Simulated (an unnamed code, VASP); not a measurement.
# Nb in VASP and in the unnamed code

Contents of INCAR:

```
PREC = Accurate
ENCUT = 500
EDIFF = 1E-6
ISMEAR = 0
SIGMA = 0.15
LREAL = False
LASPH = True
NELM = 120
ALGO = Normal
ISIF = 2
LWAVE = False
LCHARG = False
GGA = PS
NBANDS = 12
GGA_COMPAT = False
```

The input KPOINTS:

```
Automatic mesh
0
Gamma
  20 20 20
```

Contents of POSCAR:

```
Nb
1.0
    0.0000000000      2.0092500000      2.0092500000
    2.0092500000      0.0000000000      2.0092500000
    2.0092500000      2.0092500000      0.0000000000
Nb
1
Direct
    0.0000000000      0.0000000000      0.0000000000
```

Input for the unnamed code:

```yaml
crystal:
  lattice:
    - [0.0, 2.00925, 2.00925]
    - [2.00925, 0.0, 2.00925]
    - [2.00925, 2.00925, 0.0]
  atoms:
    - { symbol: Nb, position: [0.0, 0.0, 0.0] }
basis:
  ecutwfc: 420
kpoints:
  mp_grid: { grid: [20, 20, 20] }
hamiltonian:
  xc: pbesol
scf:
  occupations: { method: gaussian, width: 0.15 }
output:
  forces: true
  stress: true
  eigenvalues: true
```

Change from the starting cell: strain -0.050 along x and y, -0.050 along z, atoms carried along.

Alike in both runs: task single point; functional PBEsol; k mesh 20 × 20 × 20; occupations gaussian, width 0.15 eV; no spin polarisation.

|  | VASP | unnamed code |
| --- | --- | --- |
| version | VASP 6.6.1 | unnamed code |
| potentials or method | VASP PAW PBE potentials, release 64 (Nb_sv) | scalar-relativistic, plane waves, PAW |
| plane-wave cutoff (eV) | 500 | 420 |
| valence electrons in the cell | 13 | 13 |

The unnamed code gave:

- gap on the k mesh at the Fermi level (eV): none
- pressure (GPa): 23.6

**Question.** What did VASP give for the same quantities?

**Answer.** gap on the k mesh at the Fermi level (eV): none; pressure (GPa): 23.2.

VASP's potentials were made for PBE, not for PBEsol. A gap of «none» marks a metal or a gap that the smearing closes.

Cost of the runs:

|  | VASP | unnamed code |
| --- | --- | --- |
| wall time | not given | 1.8 s |
| run on | 1 core | 1 thread |
| processor | AMD EPYC 9R45 (Zen 5) | Arm Neoverse V2 |
| launch command | `mpirun -np 1 vasp_std > vasp.out` | `dft run input.yaml --threads 1 --pin off --max-ram 2560MiB --backend cpu --events-out ev --progress --plain --runs-dir out` |

Each run was timed once on a shared host, so it is rough. A time includes anything else that the run computed. The unnamed code was a development build.
